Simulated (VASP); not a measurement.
# P (Cmce) in VASP: notebook, part 2 of 2

VASP 6.6.1. The steps go on from the part before.

**3. Single point, PBE (strained and its atoms moved)**

File INCAR:

```
PREC     = Accurate       # precision mode
ENCUT    = 520            # plane-wave cutoff, eV
EDIFF    = 1E-6           # SCF threshold, eV
ISMEAR   = 0              # smearing method
SIGMA    = 0.05           # smearing width, eV
LREAL    = F              # projectors in reciprocal space
LASPH    = T              # aspherical terms in the spheres
NELM     = 80             # most SCF steps
ALGO     = Normal         # electronic algorithm
ISIF     = 2              # what is computed and relaxed
LWAVE    = F              # write WAVECAR
LCHARG   = F              # write CHGCAR
GGA      = PE             # functional
NBANDS   = 18             # bands
```

File KPOINTS:

```
regular mesh
0
Gamma
  12 12 8
```

File POSCAR:

```
P
1.0
    1.7925967000     -5.2968825000      0.0000000000
    1.7925967000      5.2968825000      0.0000000000
    0.0000000000      0.0000000000      4.5435492000
P
4
Direct
    0.0951571139      0.9048428861      0.9093166174
    0.5951571139      0.4048428861      0.5906833826
    0.9048428861      0.0951571139      0.0906833826
    0.4048428861      0.5951571139      0.4093166174
```

Potentials or basis: VASP PAW PBE potentials, release 64 (P).

Command:

```
> cat potpaw_PBE.64/P/POTCAR > POTCAR
> mpirun -np 1 vasp_std > vasp.out
```

OUTCAR:

```text
PREC = Accurate
   ENCUT = 520
   EDIFF = 1E-6
   ISMEAR = 0
   LREAL = F
   LASPH = T
   NELM = 80
   ISIF = 2
   GGA = PE

 ion  position               nearest neighbor table
   1  0.095  0.905  0.909-   3 2.18   2 2.30   2 2.30
   2  0.595  0.405  0.591-   4 2.18   1 2.30   1 2.30
   3  0.905  0.095  0.091-   1 2.18   4 2.30   4 2.30
   4  0.405  0.595  0.409-   2 2.18   3 2.30   3 2.30

  LATTYP: Found a base centered orthorhombic cell.
 ALAT       =     3.5851934000
 B/A-ratio  =     2.9548656985
 C/A-ratio  =     1.2673093730

  Lattice vectors:

 A1 = (   1.7925967000,  -5.2968825000,   0.0000000000)
 A2 = (   1.7925967000,   5.2968825000,   0.0000000000)
 A3 = (   0.0000000000,   0.0000000000,   4.5435492000)

Analysis of symmetry for initial positions (statically):
=====================================================================
 Subroutine PRICEL returns:
 Original cell was already a primitive cell.

 Routine SETGRP: Setting up the symmetry group for a
 base centered orthorhombic supercell.

 Subroutine GETGRP returns: Found  8 space group operations
 (whereof  4 operations were pure point group operations)
 out of a pool of  8 trial point group operations.

The static configuration has the point symmetry C_2h.
 The point group associated with its full space group is D_2h.

Analysis of symmetry for dynamics (positions and initial velocities):
=====================================================================
 Subroutine PRICEL returns:
 Original cell was already a primitive cell.

 Routine SETGRP: Setting up the symmetry group for a
 base centered orthorhombic supercell.

 Subroutine GETGRP returns: Found  8 space group operations
 (whereof  4 operations were pure point group operations)
 out of a pool of  8 trial point group operations.

The dynamic configuration has the point symmetry C_2h.
 The point group associated with its full space group is D_2h.

 Subroutine INISYM returns: Found  8 space group operations
 (whereof  4 operations are pure point group operations),
 and found     1 'primitive' translations

----------------------------------------------------------------------------------------

                                     Primitive cell

  volume of cell :      86.2836

  direct lattice vectors                    reciprocal lattice vectors
     1.792596700 -5.296882500  0.000000000     0.278924981 -0.094395147  0.000000000
     1.792596700  5.296882500  0.000000000     0.278924981  0.094395147  0.000000000
     0.000000000  0.000000000  4.543549200     0.000000000  0.000000000  0.220092257

  length of vectors
     5.591991340  5.591991340  4.543549200     0.294464919  0.294464919  0.220092257

  position of ions in fractional coordinates (direct lattice)
     0.095157114  0.904842886  0.909316617
     0.595157114  0.404842886  0.590683383
     0.904842886  0.095157114  0.090683383
     0.404842886  0.595157114  0.409316617

  ion indices of the primitive-cell ions
   primitive index   ion index
                 1           1
                 2           2
                 3           3
                 4           4

----------------------------------------------------------------------------------------
[... 27 lines left out ...]
  0.000000  0.000000  0.000000      1.000000
  0.083333 -0.000000  0.000000      4.000000
  0.166667 -0.000000  0.000000      4.000000
  0.250000 -0.000000  0.000000      4.000000
  0.333333 -0.000000  0.000000      4.000000
  0.416667 -0.000000  0.000000      4.000000
[... 16 lines left out ...]
  0.500000  0.166667  0.000000      4.000000
 -0.416667  0.166667  0.000000      4.000000
 [... further k-points ...]
   k-points           NKPTS =    215   k-points in BZ     NKDIM =    215   number of bands    NBANDS=     18
   number of dos      NEDOS =    301   number of ions     NIONS =      4
   total plane-waves  NPLWV =  63504
   dimension x,y,z NGX =    42 NGY =   42 NGZ =   36
   dimension x,y,z NGXF=    84 NGYF=   84 NGZF=   72
   ions per type =               4
   NGX,Y,Z   is equivalent  to a cutoff of  12.49, 12.49, 13.17 a.u.
   NGXF,Y,Z  is equivalent  to a cutoff of  24.97, 24.97, 26.34 a.u.
 SYSTEM =  unknown system
   PREC   = accura    normal or accurate (medium, high low for compatibility)
   ISTART =      0    job   : 0-new  1-cont  2-samecut
   ICHARG =      2    charge: 1-file 2-atom 10-const
   ISPIN  =      1    spin polarized calculation?
   LNONCOLLINEAR =      F non collinear calculations
   LSORBIT =      F    spin-orbit coupling
   LASPH  =      T    aspherical Exc in radial PAW
   ENCUT  =  520.0 eV  38.22 Ry    6.18 a.u.  10.40 10.40  8.45*2*pi/ulx,y,z
   NELM   =     80;   NELMIN=  2; NELMDL= -5     # of ELM steps
   EDIFF  = 0.1E-05   stopping-criterion for ELM
   LREAL  =      F    real-space projection
   EDIFFG = 0.1E-04   stopping-criterion for IOM
   NSW    =      0    number of steps for IOM
   IBRION =     -1    ionic relax: 0-MD 1-quasi-New 2-CG
   NFREE  =      0    steps in history (QN), initial steepest desc. (CG)
   ISIF   =      2    stress and relaxation
   ISYM   =      2    0-nonsym 1-usesym 2-fastsym
   POTIM  = 0.5000    time-step for ionic-motion
   TEBEG  =    0.0;   TEEND  =   0.0 temperature during run
   PSTRESS=    0.0 pullay stress
   NELECT =      20.0000    total number of electrons
   NUPDOWN=      -1.0000    fix difference up-down
   EMIN   =  10.00;   EMAX   =-10.00  energy-range for DOS
   EFERMI =   0.00;   METHOD = LEGACY
   ISMEAR =     0;   SIGMA  =   0.05  broadening in eV -4-tet -1-fermi 0-gaus
   EFERMI_NEDOS =   21; number of points for ismear=-14 and -15
   IALGO  =     38    algorithm
   IMIX   =      4    mixing-type and parameters
     AMIX     =   0.40;   BMIX     =  1.00
     AMIX_MAG =   1.60;   BMIX_MAG =  1.00
  volume/ion in A,a.u.               =      21.57       145.57
  Fermi-wavevector in a.u.,A,eV,Ry     =   1.005639  1.900382 13.759705  1.011310
  Thomas-Fermi vector in A             =   2.138331
   LORBIT       =      0    0 simple, 1 ext, 2 COOP (PROOUT), +10 PAW based schemes
   GGA     = PE    functional components
   LHFCALC =     F    Hartree Fock is set to
   AEXX    =    0.0000 exact exchange contribution
   IVDW    =     0    specifies the selected vdW correction
   LEPSILON=     F    determine dielectric tensor
   LRPA    =     F    only Hartree local field effects (RPA)
 non-spin polarized calculation
 Gauss-broadening in eV      SIGMA  =   0.05
  energy-cutoff  :      520.00
  volume of cell :       86.28
 maximum number of plane-waves:      2347
 NGX is ok and might be reduce to    42

 number of electron      20.0000000 magnetization

 Free energy of the ion-electron system (eV)
  ---------------------------------------------------
  ext. energy  EPLUGINS =         0.00000000
  ---------------------------------------------------
  free energy    TOTEN  =       -21.18389128 eV

  energy without entropy =      -21.18389010  energy(sigma->0) =      -21.18389069

 E-fermi :   5.2255     XC(G=0):  -9.2225

 val. band max:        5.1248349460   @ k =   0.5000   0.5000   0.0000
 cond. band min:       5.3309547926   @ k =  -0.3333   0.3333   0.0000
 fundamental gap:      0.2061198466
 Fermi energy:         5.2254756589

 k-point     1 :       0.0000    0.0000    0.0000
  band No.  band energies     occupation
      1     -10.0062      2.00000
      2      -6.7747      2.00000
      3      -4.8275      2.00000
      4      -0.9808      2.00000
      5       0.5150      2.00000
      6       0.5728      2.00000
[... 481 lines left out ...]
      5      -0.4542      2.00000
      6      -0.2099      2.00000
[... 10 lines left out ...]
     17      10.1743      0.00000
     18      11.5251      0.00000

 [... further k-points ...]

------------------------ aborting loop because EDIFF is reached ----------------------------------------

  FORCE on cell =-STRESS in cart. coord.  units (eV):
  Direction    XX          YY          ZZ          XY          YZ          ZX
  --------------------------------------------------------------------------------------
  -------------------------------------------------------------------------------------
  Total       -5.5802605      3.0408136     -0.5846950      0.0000000     -0.0000000      0.0000000
  in kB     -103.6184025     56.4640749    -10.8570486      0.0000000     -0.0000000      0.0000000
  external PRESSURE =     -19.3371254 kB  Pullay stress =       0.0000000 kB

 VOLUME and BASIS-vectors are now :
 -----------------------------------------------------------------------------
  energy-cutoff  :      520.00
  volume of cell :       86.28
      direct lattice vectors                 reciprocal lattice vectors
     1.792596700 -5.296882500  0.000000000     0.278924981 -0.094395147  0.000000000
     1.792596700  5.296882500  0.000000000     0.278924981  0.094395147  0.000000000
     0.000000000  0.000000000  4.543549200     0.000000000  0.000000000  0.220092257

 POSITION                                       TOTAL-FORCE (eV/Angst)
 -----------------------------------------------------------------------------------
      1.79260      4.28881      4.13152         0.000000     -0.693479     -0.104256
      1.79260     -1.00807      2.68380         0.000000     -0.693479      0.104256
      1.79260     -4.28881      0.41202         0.000000      0.693479      0.104256
      1.79260      1.00807      1.85975         0.000000      0.693479     -0.104256
 -----------------------------------------------------------------------------------
    total drift:                                0.000000     -0.000000      0.000000

  FREE ENERGIE OF THE ION-ELECTRON SYSTEM (eV)
  ---------------------------------------------------
  free  energy   TOTEN  =       -21.1838912804 eV

  energy  without entropy=      -21.1838901036  energy(sigma->0) =      -21.18389069
```

It took 4.4 min on 1 thread of Intel Xeon Platinum 8259CL at 2.50GHz (Skylake/Cascade Lake), shared host; peak memory 0.39 GiB.

What came out:

```
Free energy            : -21.1839 eV
Pressure               : -1.9 GPa
Largest force          : 0.701 eV/Å
Band gap on the k mesh : 0.21 eV (least direct gap 0.27 eV)
```

Forces on the atoms (eV/Å):
```
P    0.000 -0.693 -0.104
P    0.000 -0.693  0.104
P    0.000  0.693  0.104
P    0.000  0.693 -0.104
```

Caveat: the cell differs from its parent crystal (strained and its atoms moved); the stress differs along the axes, from -10 to 6 GPa. A k mesh can miss the band edges.
